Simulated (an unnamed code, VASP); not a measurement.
## LiBr in VASP and in the unnamed code

Contents of INCAR:

```
SYSTEM = LiBr
  PREC = Accurate
  ENCUT = 750
  EDIFF = 1E-6
  ISMEAR = 0
  SIGMA = 0.01
  LREAL = .False.
  LASPH = .True.
  NELM = 120
  ALGO = Normal
  ISIF = 2
  LWAVE = .False.
  LCHARG = .True.
  GGA = PE
  LELF = .True.
  LVHAR = .True.
  NBANDS = 12
  GGA_COMPAT = .False.
```

File KPOINTS:

```
regular mesh
0
Gamma
  3 3 3
  0 0 0
```

POSCAR

```
LiBr
1.0
    0.0000000000      2.7506500000      2.7506500000
    2.7506500000      0.0000000000      2.7506500000
    2.7506500000      2.7506500000      0.0000000000
Li Br
1 1
Direct
    0.0032948101      0.0004598463     -0.0000943186
    0.4997138318      0.4999600604      0.5000081920
```

Input for the unnamed code:

```yaml
crystal:
  lattice:
    - [0.0, 2.75065, 2.75065]
    - [2.75065, 0.0, 2.75065]
    - [2.75065, 2.75065, 0.0]
  atoms:
    - { symbol: Li, position: [0.003294810094752045, 0.0004598463401028735, -9.431857566282265e-05] }
    - { symbol: Br, position: [0.4997138318224672, 0.49996006040247903, 0.5000081919667989] }
basis:
  ecutwfc: 450.0
kpoints:
  mp_grid:
    grid: [3, 3, 3]
hamiltonian:
  xc: pbe
scf:
  occupations:
    method: fixed
output:
  forces: true
```

Alike in both runs: task single point; functional PBE; k mesh 3 × 3 × 3; no spin polarisation.

|  | VASP | unnamed code |
| --- | --- | --- |
| version | VASP 6.6.1 | unnamed code |
| potentials or method | VASP PAW PBE potentials, release 64 (Li_sv, Br), cutoff 750 eV | plane waves, PAW |
| occupations | gaussian, width 0.01 eV | fixed |
| valence electrons in the cell | 10 | 10 |

|  | VASP | unnamed code | unnamed code less VASP |
| --- | --- | --- | --- |
| rms of the force components (eV/Å) | 0.004 | 0.004 | 0.0000 |

Atom by atom the forces differ by 0.000 eV/Å (rms over components).

The k mesh is coarse, so the values compare programs but aren't converged.
